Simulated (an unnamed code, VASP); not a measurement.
Two plane-wave programs on BP

POSCAR

```
BP
1.0
    0.0000000000      2.2690000000      2.2690000000
    2.2690000000      0.0000000000      2.2690000000
    2.2690000000      2.2690000000      0.0000000000
B P
1 1
Direct
    0.0000000000      0.0000000000      0.0000000000
    0.7500000000      0.7500000000      0.7500000000
```

INCAR.step1

```
ALGO     = Normal         # electronic algorithm
EDIFF    = 1E-5           # SCF threshold, eV
ENCUT    = 420            # plane-wave cutoff, eV
GGA      = PE             # functional
GGA_COMPAT= F            
ISIF     = 2              # what is computed and relaxed
ISMEAR   = 0              # smearing method
LASPH    = T              # aspherical terms in the spheres
LREAL    = F              # projectors in reciprocal space
LWAVE    = T              # write WAVECAR
NBANDS   = 11             # bands
NELM     = 120            # most SCF steps
PREC     = Accurate       # precision mode
SIGMA    = 0.01           # smearing width, eV
```

INCAR.step2

```
AEXX     = 0.25           # exact-exchange fraction
ALGO     = Normal         # electronic algorithm
EDIFF    = 1E-6           # SCF threshold, eV
ENCUT    = 420            # plane-wave cutoff, eV
GGA      = PE             # functional
GGA_COMPAT= F            
ISIF     = 2              # what is computed and relaxed
ISMEAR   = 0              # smearing method
ISTART   = 1            
LASPH    = T              # aspherical terms in the spheres
LCHARG   = T              # write CHGCAR
LELF     = T              # ELF
LHFCALC  = T              # exact exchange
LREAL    = F              # projectors in reciprocal space
LVHAR    = T            
LWAVE    = F              # write WAVECAR
NBANDS   = 11             # bands
NELM     = 120            # most SCF steps
PREC     = Accurate       # precision mode
PRECFOCK = Normal       
SIGMA    = 0.01           # smearing width, eV
```

KPOINTS

```
k-points
0
Gamma
  4 4 4
```

Input for the unnamed code:

```yaml
crystal:
  lattice:
    bravais: fcc
    a: 4.538
  space_group: 216
  atoms:
    - { symbol: B, position: [0.0, 0.0, 0.0] }
    - { symbol: P, position: [0.25, 0.25, 0.75] }
  reduce_to_primitive: true
basis:
  ecutwfc: 450.0
kpoints:
  mp_grid:
    grid: [4, 4, 4]
hamiltonian:
  xc: pbe0
scf:
  convergence:
    dr2_threshold: 1.0e-10
  occupations:
    method: fixed
output:
  eigenvalues: true
```

Alike in both runs: task single point; functional PBE0; k mesh 4 × 4 × 4; no spin polarisation.

```csv
,VASP,unnamed code
version,VASP 6.6.1,unnamed code
potentials or method,"VASP PAW PBE potentials, release 64 (B, P), cutoff 420 eV","plane waves, PAW"
occupations,"gaussian, width 0.01 eV",fixed
valence electrons in the cell,8,8
```

```csv
,VASP,unnamed code,unnamed code less VASP
gap on the k mesh at the Fermi level (eV),2.88,2.82,-0.053
```

The k mesh is coarse, so the values compare programs but aren't converged.
